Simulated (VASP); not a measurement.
# Mo (Im-3m) in VASP: single point with PBE

Aim: the single point of Mo with PBE.

Everything below comes from runs of VASP 6.6.1. Logs are shortened: lines on timing, memory, paths and dates and some standing lists are left out, and cuts for length are marked.

### 1 The cell of the first run

Symmetry: Im-3m, No. 229, cubic system. The conventional cell has a = 3.163 Å, b = 3.163 Å, c = 3.163 Å, α = 90.00°, β = 90.00°, γ = 90.00°. Mo (site symmetry m-3m) has 14 Mo at 2.74 to 3.16 Å within 3.6 Å.

### 2 Single point, PBE

Input file INCAR:

```
SYSTEM = Mo
  PREC = Accurate
  ENCUT = 500
  EDIFF = 1E-6
  ISMEAR = 0
  SIGMA = 0.1
  LREAL = .FALSE.
  LASPH = .TRUE.
  NELM = 120
  ALGO = Normal
  ISIF = 2
  LWAVE = .FALSE.
  LCHARG = .TRUE.
  GGA = PE
  LELF = .TRUE.
  LVHAR = .TRUE.
  NBANDS = 13
  GGA_COMPAT = .FALSE.
```

Input file KPOINTS:

```
Automatic mesh
0
G
  8 8 8
  0 0 0
```

Input file POSCAR:

```
Mo
1.0
   -1.5815890473      1.5815890473      1.5815890473
    1.5815890473     -1.5815890473      1.5815890473
    1.5815890473      1.5815890473     -1.5815890473
Mo
1
Direct
    0.0000000000      0.0000000000      0.0000000000
```

Potentials or basis: VASP PAW PBE potentials, release 64 (Mo_sv).

Run with:

```console
cat potpaw_PBE.64/Mo_sv/POTCAR > POTCAR
mpirun -np 1 vasp_std > vasp.out
```

OUTCAR:

```text
SYSTEM = Mo
   PREC = Accurate
   ENCUT = 500
   EDIFF = 1E-6
   ISMEAR = 0
   LREAL = .FALSE.
   LASPH = .TRUE.
   NELM = 120
   ISIF = 2
   GGA = PE

 ion  position               nearest neighbor table
   1  0.000  0.000  0.000-

  LATTYP: Found a body centered cubic cell.
 ALAT       =     3.1631780946

  Lattice vectors:

 A1 = (  -1.5815890473,   1.5815890473,   1.5815890473)
 A2 = (   1.5815890473,  -1.5815890473,   1.5815890473)
 A3 = (   1.5815890473,   1.5815890473,  -1.5815890473)

Analysis of symmetry for initial positions (statically):
=====================================================================
 Subroutine PRICEL returns:
 Original cell was already a primitive cell.

 Routine SETGRP: Setting up the symmetry group for a
 body centered cubic supercell.

 Subroutine GETGRP returns: Found 48 space group operations
 (whereof 48 operations were pure point group operations)
 out of a pool of 48 trial point group operations.

The static configuration has the point symmetry O_h .

Analysis of symmetry for dynamics (positions and initial velocities):
=====================================================================
 Subroutine PRICEL returns:
 Original cell was already a primitive cell.

 Routine SETGRP: Setting up the symmetry group for a
 body centered cubic supercell.

 Subroutine GETGRP returns: Found 48 space group operations
 (whereof 48 operations were pure point group operations)
 out of a pool of 48 trial point group operations.

The dynamic configuration has the point symmetry O_h .

 Subroutine INISYM returns: Found 48 space group operations
 (whereof 48 operations are pure point group operations),
 and found     1 'primitive' translations

----------------------------------------------------------------------------------------

                                     Primitive cell

  volume of cell :      15.8249

  direct lattice vectors                    reciprocal lattice vectors
    -1.581589047  1.581589047  1.581589047     0.000000000  0.316137748  0.316137748
     1.581589047 -1.581589047  1.581589047     0.316137748  0.000000000  0.316137748
     1.581589047  1.581589047 -1.581589047     0.316137748  0.316137748  0.000000000

  length of vectors
     2.739392587  2.739392587  2.739392587     0.447086291  0.447086291  0.447086291

  position of ions in fractional coordinates (direct lattice)
     0.000000000  0.000000000  0.000000000

  ion indices of the primitive-cell ions
   primitive index   ion index
                 1           1

----------------------------------------------------------------------------------------

 KPOINTS: Automatic mesh

Automatic generation of k-mesh.
 Grid dimensions read from file:
 generate k-points for:    8    8    8

 Generating k-lattice:

  Cartesian coordinates                     Fractional coordinates (reciprocal lattice)
     0.000000000  0.039517219  0.039517219     0.125000000  0.000000000  0.000000000
     0.039517219  0.000000000  0.039517219     0.000000000  0.125000000  0.000000000
     0.039517219  0.039517219  0.000000000     0.000000000  0.000000000  0.125000000

  Length of vectors
     0.055885786  0.055885786  0.055885786

  Shift w.r.t. Gamma in fractional coordinates (k-lattice)
     0.000000000  0.000000000  0.000000000

 Subroutine IBZKPT returns following result:
 ===========================================

 Found     29 irreducible k-points:

 Following reciprocal coordinates:
            Coordinates               Weight
  0.000000  0.000000  0.000000      1.000000
  0.125000  0.000000  0.000000     12.000000
  0.250000  0.000000  0.000000     12.000000
  0.375000  0.000000  0.000000     12.000000
  0.500000  0.000000  0.000000      6.000000
  0.125000  0.125000  0.000000     24.000000
[... 16 lines left out ...]
 -0.250000  0.250000  0.250000      6.000000
 -0.375000  0.375000  0.250000     24.000000
 [... further k-points ...]
   k-points           NKPTS =     29   k-points in BZ     NKDIM =     29   number of bands    NBANDS=     13
   number of dos      NEDOS =    301   number of ions     NIONS =      1
   total plane-waves  NPLWV =   8000
   dimension x,y,z NGX =    20 NGY =   20 NGZ =   20
   dimension x,y,z NGXF=    40 NGYF=   40 NGZF=   40
   ions per type =               1
   NGX,Y,Z   is equivalent  to a cutoff of  12.14, 12.14, 12.14 a.u.
   NGXF,Y,Z  is equivalent  to a cutoff of  24.27, 24.27, 24.27 a.u.
 SYSTEM =  Mo
   PREC   = accura    normal or accurate (medium, high low for compatibility)
   ISTART =      0    job   : 0-new  1-cont  2-samecut
   ICHARG =      2    charge: 1-file 2-atom 10-const
   ISPIN  =      1    spin polarized calculation?
   LNONCOLLINEAR =      F non collinear calculations
   LSORBIT =      F    spin-orbit coupling
   LASPH  =      T    aspherical Exc in radial PAW
   ENCUT  =  500.0 eV  36.75 Ry    6.06 a.u.   4.99  4.99  4.99*2*pi/ulx,y,z
   NELM   =    120;   NELMIN=  2; NELMDL= -5     # of ELM steps
   EDIFF  = 0.1E-05   stopping-criterion for ELM
   LREAL  =      F    real-space projection
   EDIFFG = 0.1E-04   stopping-criterion for IOM
   NSW    =      0    number of steps for IOM
   IBRION =     -1    ionic relax: 0-MD 1-quasi-New 2-CG
   NFREE  =      0    steps in history (QN), initial steepest desc. (CG)
   ISIF   =      2    stress and relaxation
   ISYM   =      2    0-nonsym 1-usesym 2-fastsym
   POTIM  = 0.5000    time-step for ionic-motion
   TEBEG  =    0.0;   TEEND  =   0.0 temperature during run
   PSTRESS=    0.0 pullay stress
   NELECT =      14.0000    total number of electrons
   NUPDOWN=      -1.0000    fix difference up-down
   EMIN   =  10.00;   EMAX   =-10.00  energy-range for DOS
   EFERMI =   0.00;   METHOD = LEGACY
   ISMEAR =     0;   SIGMA  =   0.10  broadening in eV -4-tet -1-fermi 0-gaus
   EFERMI_NEDOS =   21; number of points for ismear=-14 and -15
   IALGO  =     38    algorithm
   IMIX   =      4    mixing-type and parameters
     AMIX     =   0.40;   BMIX     =  1.00
     AMIX_MAG =   1.60;   BMIX_MAG =  1.00
  volume/ion in A,a.u.               =      15.82       106.79
  Fermi-wavevector in a.u.,A,eV,Ry     =   1.571583  2.969860 33.604645  2.469872
  Thomas-Fermi vector in A             =   2.673145
   LORBIT       =      0    0 simple, 1 ext, 2 COOP (PROOUT), +10 PAW based schemes
   GGA     = PE    functional components
   LHFCALC =     F    Hartree Fock is set to
   AEXX    =    0.0000 exact exchange contribution
   IVDW    =     0    specifies the selected vdW correction
   LEPSILON=     F    determine dielectric tensor
   LRPA    =     F    only Hartree local field effects (RPA)
 non-spin polarized calculation
 Gauss-broadening in eV      SIGMA  =   0.10
  energy-cutoff  :      500.00
  volume of cell :       15.82
 maximum number of plane-waves:       420
   NGX =  9   NGY =  9   NGZ =  9

 number of electron      14.0000004 magnetization

 Free energy of the ion-electron system (eV)
  ---------------------------------------------------
  ext. energy  EPLUGINS =         0.00000000
  ---------------------------------------------------
  free energy    TOTEN  =       -10.91526613 eV

  energy without entropy =      -10.91100418  energy(sigma->0) =      -10.91313516

 E-fermi :  12.2722     XC(G=0): -13.3230

 val. band max:       12.2663493186   @ k =  -0.2500   0.2500   0.1250
 cond. band min:      12.3741047996   @ k =   0.3750   0.0000   0.0000
 fundamental gap:      0.1077554810
 Fermi energy:        12.2722104379

 k-point     1 :       0.0000    0.0000    0.0000
  band No.  band energies     occupation
      1     -48.8935      2.00000
      2     -22.1870      2.00000
      3     -22.1870      2.00000
      4     -22.1870      2.00000
      5       5.2014      2.00000
      6      11.0504      2.00000
      7      11.0504      2.00000
      8      11.0504      2.00000
      9      14.0308      0.00000
     10      14.0308      0.00000
     11      27.2096      0.00000
     12      27.2096      0.00000
     13      27.2096      0.00000

 k-point     2 :       0.1250    0.0000    0.0000
  band No.  band energies     occupation
      1     -48.8574      2.00000
      2     -22.3960      2.00000
      3     -22.2519      2.00000
      4     -22.1885      2.00000
      5       5.8529      2.00000
      6      10.6935      2.00000
      7      10.9620      2.00000
      8      11.6800      2.00000
      9      13.6063      0.00000
     10      14.0490      0.00000
     11      27.6122      0.00000
     12      28.3099      0.00000
     13      28.3286      0.00000

 k-point     3 :       0.2500    0.0000    0.0000
  band No.  band energies     occupation
      1     -48.7691      2.00000
      2     -22.8826      2.00000
      3     -22.4058      2.00000
      4     -22.1922      2.00000
      5       7.1612      2.00000
      6       9.9383      2.00000
      7      10.8474      2.00000
      8      13.4268      0.00000
      9      13.5092      0.00000
     10      14.1882      0.00000
     11      27.1554      0.00000
     12      28.4380      0.00000
     13      31.2947      0.00000
[... 305 lines left out ...]
 k-point    23 :      -0.2500    0.2500    0.2500
  band No.  band energies     occupation
      1     -48.6624      2.00000
      2     -22.9081      2.00000
      3     -22.6434      2.00000
      4     -22.6434      2.00000
      5       8.6681      2.00000
      6       9.7779      2.00000
      7      11.7799      2.00000
      8      11.7799      2.00000
      9      13.2494      0.00000
     10      15.7580      0.00000
     11      27.5288      0.00000
     12      30.5319      0.00000
     13      30.8362      0.00000

 k-point    24 :      -0.3750    0.3750    0.2500
  band No.  band energies     occupation
      1     -48.5858      2.00000
      2     -23.1870      2.00000
      3     -22.8059      2.00000
      4     -22.6831      2.00000
      5       8.5180      2.00000
      6       9.0709      2.00000
      7      11.7751      2.00000
      8      12.5973      0.00000
      9      15.2280      0.00000
     10      17.3107      0.00000
     11      26.0472      0.00000
     12      28.0645      0.00000
     13      29.1566      0.00000

 [... further k-points ...]

------------------------ aborting loop because EDIFF is reached ----------------------------------------

  FORCE on cell =-STRESS in cart. coord.  units (eV):
  Direction    XX          YY          ZZ          XY          YZ          ZX
  --------------------------------------------------------------------------------------
  -------------------------------------------------------------------------------------
  Total        0.0529877      0.0529877      0.0529877     -0.0000000     -0.0000000      0.0000000
  in kB        5.3646951      5.3646951      5.3646951     -0.0000000     -0.0000000      0.0000000
  external PRESSURE =       5.3646951 kB  Pullay stress =       0.0000000 kB

 VOLUME and BASIS-vectors are now :
 -----------------------------------------------------------------------------
  energy-cutoff  :      500.00
  volume of cell :       15.82
      direct lattice vectors                 reciprocal lattice vectors
    -1.581589047  1.581589047  1.581589047     0.000000000  0.316137748  0.316137748
     1.581589047 -1.581589047  1.581589047     0.316137748  0.000000000  0.316137748
     1.581589047  1.581589047 -1.581589047     0.316137748  0.316137748  0.000000000

 POSITION                                       TOTAL-FORCE (eV/Angst)
 -----------------------------------------------------------------------------------
      0.00000      0.00000      0.00000         0.000000     -0.000000     -0.000000
 -----------------------------------------------------------------------------------
    total drift:                                0.000000     -0.000000     -0.000000

  FREE ENERGIE OF THE ION-ELECTRON SYSTEM (eV)
  ---------------------------------------------------
  free  energy   TOTEN  =       -10.9152661345 eV

  energy  without entropy=      -10.9110041762  energy(sigma->0) =      -10.91313516
```

Wall time 8.1 s (1 thread of Intel Xeon 8481C, shared host); peak memory 0.12 GiB.

What came out:

- Free energy: -10.9153 eV
- Pressure: 0.5 GPa
- Band gap on the k mesh: zero (bands 7 and 8 overlap by 5.25 eV)

Levels at points of the mesh, in eV from the Fermi level:
```csv
k point,band 5,band 6,band 7,band 8,band 9,band 10
"(0.00, 0.00, 0.00)",-7.07,-1.22,-1.22,-1.22,1.76,1.76
"(0.50, 0.00, 0.00)",-5.13,-3.22,1.70,1.78,2.40,4.77
"(0.50, 0.50, 0.50)",-5.22,-5.22,4.03,4.03,4.03,9.09
```

The gap in the log of VASP goes by the Fermi energy; the results here count the filled bands.